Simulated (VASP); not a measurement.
# ZnS (F-43m) in VASP: single point with PBE

Aim: the single point of ZnS with PBE.

Everything below comes from runs of VASP 6.6.1. Logs are shortened: lines on timing, memory, paths and dates and some standing lists are left out, and cuts for length are marked.

## 1. The cell of the first run

It takes space group F-43m (No. 216, cubic). The conventional cell has a = 5.444 Å, b = 5.444 Å, c = 5.444 Å, α = 90.00°, β = 90.00°, γ = 90.00°. Within 3.1 Å of Zn (site symmetry -43m) lie 4 S at 2.36 Å. S (site symmetry -43m) has 4 Zn at 2.36 Å within 3.1 Å.

## 2. Single point, PBE

File INCAR:

```
PREC     = Accurate       # precision mode
ENCUT    = 500            # plane-wave cutoff, eV
EDIFF    = 1E-6           # SCF threshold, eV
ISMEAR   = 0              # smearing method
SIGMA    = 0.02           # smearing width, eV
LREAL    = F              # projectors in reciprocal space
LASPH    = T              # aspherical terms in the spheres
NELM     = 120            # most SCF steps
ALGO     = Normal         # electronic algorithm
ISIF     = 2              # what is computed and relaxed
LWAVE    = F              # write WAVECAR
LCHARG   = T              # write CHGCAR
GGA      = PE             # functional
LELF     = T              # ELF
LVHAR    = T            
NBANDS   = 26             # bands
GGA_COMPAT= F
```

File KPOINTS:

```
Automatic mesh
0
Gamma
  8 6 8
```

File POSCAR:

```
ZnS
1.0
    3.8492408844      0.0000000000      0.0000000000
    0.0000000000      5.4436486850      0.0000000000
    0.0000000000      0.0000000000      3.8492408844
Zn S
2 2
Direct
    0.0000000000      0.0000000000      0.0000000000
    0.5000000000      0.5000000000      0.5000000000
    0.5000000000      0.2500000000      0.0000000000
    0.0000000000      0.7500000000      0.5000000000
```

Potentials or basis: VASP PAW PBE potentials, release 64 (Zn, S).

The run is started by

```bash
> cat potpaw_PBE.64/Zn/POTCAR potpaw_PBE.64/S/POTCAR > POTCAR
> mpirun -np 1 vasp_std > vasp.out
```

OUTCAR:

```text
PREC = Accurate
   ENCUT = 500
   EDIFF = 1E-6
   ISMEAR = 0
   LREAL = F
   LASPH = T
   NELM = 120
   ISIF = 2
   GGA = PE

 ion  position               nearest neighbor table
   1  0.000  0.000  0.000-   3 2.36   4 2.36   4 2.36   3 2.36
   2  0.500  0.500  0.500-   3 2.36   4 2.36   3 2.36   4 2.36
   3  0.500  0.250  0.000-   1 2.36   2 2.36   2 2.36   1 2.36
   4  0.000  0.750  0.500-   1 2.36   2 2.36   1 2.36   2 2.36

  LATTYP: Found a simple tetragonal cell.
 ALAT       =     3.8492408844
 C/A-ratio  =     1.4142135679

  Lattice vectors:

 A1 = (  -3.8492408844,   0.0000000000,   0.0000000000)
 A2 = (   0.0000000000,   0.0000000000,   3.8492408844)
 A3 = (   0.0000000000,   5.4436486850,   0.0000000000)

Analysis of symmetry for initial positions (statically):
=====================================================================
 Subroutine PRICEL returns following result:

  LATTYP: Found a face centered cubic cell.
 ALAT       =     5.4436486743

  Lattice vectors:

 A1 = (  -1.9246204422,   2.7218243425,   1.9246204422)
 A2 = (   0.0000000000,   0.0000000000,   3.8492408844)
 A3 = (   1.9246204422,   2.7218243425,   1.9246204422)

   2 primitive cells build up your supercell.

 Routine SETGRP: Setting up the symmetry group for a
 simple tetragonal supercell.

 Subroutine GETGRP returns: Found  8 space group operations
 (whereof  8 operations were pure point group operations)
 out of a pool of 16 trial point group operations.

The static configuration has the point symmetry D_2d.

Analysis of symmetry for dynamics (positions and initial velocities):
=====================================================================
 Subroutine PRICEL returns following result:

  LATTYP: Found a face centered cubic cell.
 ALAT       =     5.4436486743

  Lattice vectors:

 A1 = (  -1.9246204422,   2.7218243425,   1.9246204422)
 A2 = (   0.0000000000,   0.0000000000,   3.8492408844)
 A3 = (   1.9246204422,   2.7218243425,   1.9246204422)

   2 primitive cells build up your supercell.

 Routine SETGRP: Setting up the symmetry group for a
 simple tetragonal supercell.

 Subroutine GETGRP returns: Found  8 space group operations
 (whereof  8 operations were pure point group operations)
 out of a pool of 16 trial point group operations.

The dynamic configuration has the point symmetry D_2d.

 Subroutine INISYM returns: Found  8 space group operations
 (whereof  8 operations are pure point group operations),
 and found     2 'primitive' translations

----------------------------------------------------------------------------------------

                                     Primitive cell

  volume of cell :      40.3283

  direct lattice vectors                    reciprocal lattice vectors
    -1.924620442  2.721824343  1.924620442    -0.259791484  0.183700319  0.000000000
     0.000000000  0.000000000  3.849240884     0.000000000 -0.183700319  0.259791484
     1.924620442  2.721824343  1.924620442     0.259791484  0.183700319  0.000000000

  length of vectors
     3.849240892  3.849240884  3.849240892     0.318178287  0.318178287  0.318178287

  position of ions in fractional coordinates (direct lattice)
     0.000000000  0.000000000  0.000000000
     0.750000000  0.750000000  0.750000000

  ion indices of the primitive-cell ions
   primitive index   ion index
                 1           1
                 2           3

----------------------------------------------------------------------------------------

 KPOINTS: Automatic mesh

Automatic generation of k-mesh.
 Grid dimensions read from file:
 generate k-points for:    8    6    8

 Generating k-lattice:

  Cartesian coordinates                     Fractional coordinates (reciprocal lattice)
     0.032473935  0.000000000  0.000000000     0.125000000  0.000000000  0.000000000
     0.000000000  0.030616720  0.000000000     0.000000000  0.166666667  0.000000000
     0.000000000  0.000000000  0.032473935     0.000000000  0.000000000  0.125000000

  Length of vectors
     0.032473935  0.030616720  0.032473935

  Shift w.r.t. Gamma in fractional coordinates (k-lattice)
     0.000000000  0.000000000  0.000000000

 Subroutine IBZKPT returns following result:
 ===========================================

 Found     60 irreducible k-points:

 Following reciprocal coordinates:
            Coordinates               Weight
  0.000000  0.000000  0.000000      1.000000
  0.125000  0.000000  0.000000      4.000000
  0.250000  0.000000  0.000000      4.000000
  0.375000  0.000000  0.000000      4.000000
  0.500000  0.000000  0.000000      2.000000
  0.000000  0.166667  0.000000      2.000000
[... 16 lines left out ...]
  0.375000  0.000000  0.125000      8.000000
  0.500000  0.000000  0.125000      4.000000
 [... further k-points ...]
   k-points           NKPTS =     60   k-points in BZ     NKDIM =     60   number of bands    NBANDS=     26
   number of dos      NEDOS =    301   number of ions     NIONS =      4
   total plane-waves  NPLWV =  31360
   dimension x,y,z NGX =    28 NGY =   40 NGZ =   28
   dimension x,y,z NGXF=    56 NGYF=   80 NGZF=   56
   ions per type =               2   2
   NGX,Y,Z   is equivalent  to a cutoff of  12.09, 12.22, 12.09 a.u.
   NGXF,Y,Z  is equivalent  to a cutoff of  24.19, 24.43, 24.19 a.u.
 SYSTEM =  unknown system
   PREC   = accura    normal or accurate (medium, high low for compatibility)
   ISTART =      0    job   : 0-new  1-cont  2-samecut
   ICHARG =      2    charge: 1-file 2-atom 10-const
   ISPIN  =      1    spin polarized calculation?
   LNONCOLLINEAR =      F non collinear calculations
   LSORBIT =      F    spin-orbit coupling
   LASPH  =      T    aspherical Exc in radial PAW
   ENCUT  =  500.0 eV  36.75 Ry    6.06 a.u.   7.02  9.93  7.02*2*pi/ulx,y,z
   NELM   =    120;   NELMIN=  2; NELMDL= -5     # of ELM steps
   EDIFF  = 0.1E-05   stopping-criterion for ELM
   LREAL  =      F    real-space projection
   EDIFFG = 0.1E-04   stopping-criterion for IOM
   NSW    =      0    number of steps for IOM
   IBRION =     -1    ionic relax: 0-MD 1-quasi-New 2-CG
   NFREE  =      0    steps in history (QN), initial steepest desc. (CG)
   ISIF   =      2    stress and relaxation
   ISYM   =      2    0-nonsym 1-usesym 2-fastsym
   POTIM  = 0.5000    time-step for ionic-motion
   TEBEG  =    0.0;   TEEND  =   0.0 temperature during run
   PSTRESS=    0.0 pullay stress
   NELECT =      36.0000    total number of electrons
   NUPDOWN=      -1.0000    fix difference up-down
   EMIN   =  10.00;   EMAX   =-10.00  energy-range for DOS
   EFERMI =   0.00;   METHOD = LEGACY
   ISMEAR =     0;   SIGMA  =   0.02  broadening in eV -4-tet -1-fermi 0-gaus
   EFERMI_NEDOS =   21; number of points for ismear=-14 and -15
   IALGO  =     38    algorithm
   IMIX   =      4    mixing-type and parameters
     AMIX     =   0.40;   BMIX     =  1.00
     AMIX_MAG =   1.60;   BMIX_MAG =  1.00
  volume/ion in A,a.u.               =      20.16       136.07
  Fermi-wavevector in a.u.,A,eV,Ry     =   1.251110  2.364256 21.296884  1.565277
  Thomas-Fermi vector in A             =   2.385073
   LORBIT       =      0    0 simple, 1 ext, 2 COOP (PROOUT), +10 PAW based schemes
   GGA     = PE    functional components
   LHFCALC =     F    Hartree Fock is set to
   AEXX    =    0.0000 exact exchange contribution
   IVDW    =     0    specifies the selected vdW correction
   LEPSILON=     F    determine dielectric tensor
   LRPA    =     F    only Hartree local field effects (RPA)
 non-spin polarized calculation
 Gauss-broadening in eV      SIGMA  =   0.02
  energy-cutoff  :      500.00
  volume of cell :       80.66
 maximum number of plane-waves:      2072
   NGX = 15   NGY = 19   NGZ = 15

 number of electron      35.9999936 magnetization

 Free energy of the ion-electron system (eV)
  ---------------------------------------------------
  ext. energy  EPLUGINS =         0.00000000
  ---------------------------------------------------
  free energy    TOTEN  =       -13.70455571 eV

  energy without entropy =      -13.70455571  energy(sigma->0) =      -13.70455571

 E-fermi :   2.0590     XC(G=0):  -9.5271

 val. band max:        1.9047750185   @ k =   0.0000   0.0000   0.0000
 cond. band min:       3.9236322007   @ k =   0.0000   0.0000   0.0000
 fundamental gap:      2.0188571822
 Fermi energy:         2.0589761221

 k-point     1 :       0.0000    0.0000    0.0000
  band No.  band energies     occupation
      1     -11.0853      2.00000
      2      -9.9001      2.00000
      3      -4.3571      2.00000
      4      -4.3492      2.00000
      5      -4.3492      2.00000
      6      -4.3492      2.00000
[... 18 lines left out ...]
     25      12.7307      0.00000
     26      13.6473      0.00000

 k-point     2 :       0.1250    0.0000    0.0000
  band No.  band energies     occupation
      1     -11.0095      2.00000
      2      -9.9003      2.00000
      3      -4.3504      2.00000
      4      -4.3374      2.00000
      5      -4.3311      2.00000
      6      -4.3205      2.00000
[... 18 lines left out ...]
     25      12.1042      0.00000
     26      12.9288      0.00000

 k-point     3 :       0.2500    0.0000    0.0000
  band No.  band energies     occupation
      1     -10.7999      2.00000
      2      -9.9227      2.00000
      3      -4.3369      2.00000
      4      -4.3045      2.00000
      5      -4.2874      2.00000
      6      -4.2610      2.00000
[... 18 lines left out ...]
     25      11.2427      0.00000
     26      11.6329      0.00000

 k-point     4 :       0.3750    0.0000    0.0000
  band No.  band energies     occupation
      1     -10.5099      2.00000
      2     -10.0181      2.00000
      3      -4.2658      2.00000
      4      -4.2565      2.00000
      5      -4.2396      2.00000
      6      -4.2334      2.00000
[... 18 lines left out ...]
     25      10.2792      0.00000
     26      10.5793      0.00000
[... 496 lines left out ...]
      1     -10.7315      2.00000
      2      -9.9101      2.00000
      3      -4.3664      2.00000
      4      -4.2672      2.00000
      5      -4.2644      2.00000
      6      -4.2374      2.00000
[... 18 lines left out ...]
     25      10.3492      0.00000
     26      10.9077      0.00000

 k-point    23 :       0.3750    0.0000    0.1250
  band No.  band energies     occupation
      1     -10.4515      2.00000
      2      -9.9908      2.00000
      3      -4.3184      2.00000
      4      -4.2221      2.00000
      5      -4.2170      2.00000
      6      -4.1948      2.00000
[... 18 lines left out ...]
     25      10.1989      0.00000
     26      11.4896      0.00000

 k-point    24 :       0.5000    0.0000    0.1250
  band No.  band energies     occupation
      1     -10.1786      2.00000
      2     -10.1786      2.00000
      3      -4.2336      2.00000
      4      -4.2336      2.00000
      5      -4.1975      2.00000
      6      -4.1975      2.00000
[... 18 lines left out ...]
     25      11.0113      0.00000
     26      11.0113      0.00000

 [... further k-points ...]
[... 5 lines left out ...]
  --------------------------------------------------------------------------------------
  -------------------------------------------------------------------------------------
  Total        0.0648062      0.0617776      0.0648062      0.0000000      0.0000000      0.0000000
  in kB        1.2873208      1.2271610      1.2873208      0.0000000      0.0000000      0.0000000
  external PRESSURE =       1.2672676 kB  Pullay stress =       0.0000000 kB

 VOLUME and BASIS-vectors are now :
 -----------------------------------------------------------------------------
  energy-cutoff  :      500.00
  volume of cell :       80.66
      direct lattice vectors                 reciprocal lattice vectors
     3.849240884  0.000000000  0.000000000     0.259791484  0.000000000  0.000000000
     0.000000000  5.443648685  0.000000000     0.000000000  0.183700319  0.000000000
     0.000000000  0.000000000  3.849240884     0.000000000  0.000000000  0.259791484

 POSITION                                       TOTAL-FORCE (eV/Angst)
 -----------------------------------------------------------------------------------
      0.00000      0.00000      0.00000         0.000000      0.000000      0.000000
      1.92462      2.72182      1.92462        -0.000000      0.000000     -0.000000
      1.92462      1.36091      0.00000        -0.000000     -0.000000     -0.000000
      0.00000      4.08274      1.92462        -0.000000     -0.000000     -0.000000
 -----------------------------------------------------------------------------------
    total drift:                                0.000000      0.000002      0.000000

  FREE ENERGIE OF THE ION-ELECTRON SYSTEM (eV)
  ---------------------------------------------------
  free  energy   TOTEN  =       -13.7045557126 eV

  energy  without entropy=      -13.7045557126  energy(sigma->0) =      -13.70455571
```

Wall time 1.9 min (1 thread of Intel Xeon 8481C, shared host); peak memory 0.23 GiB.

What came out:

```
Free energy            : -13.7046 eV
Pressure               : 0.1 GPa
Band gap on the k mesh : 2.02 eV
```

Levels at points of the mesh, in eV from the valence-band top:
```csv
k point,band 16,band 17,band 18,band 19,band 20,band 21
"(0.00, 0.00, 0.00)",0.00,0.00,0.00,2.02,3.46,4.07
"(0.50, 0.00, 0.00)",-2.43,-0.87,-0.87,4.78,4.78,6.66
"(0.00, 0.50, 0.00)",-1.19,-1.19,-1.19,4.44,4.44,4.58
"(0.50, 0.50, 0.00)",-0.83,-0.83,-0.83,3.27,3.27,6.94
"(0.50, 0.00, 0.50)",-2.14,-2.14,-2.14,3.46,3.46,4.07
"(0.50, 0.50, 0.50)",-2.64,-2.63,-2.63,5.71,5.71,5.94
```
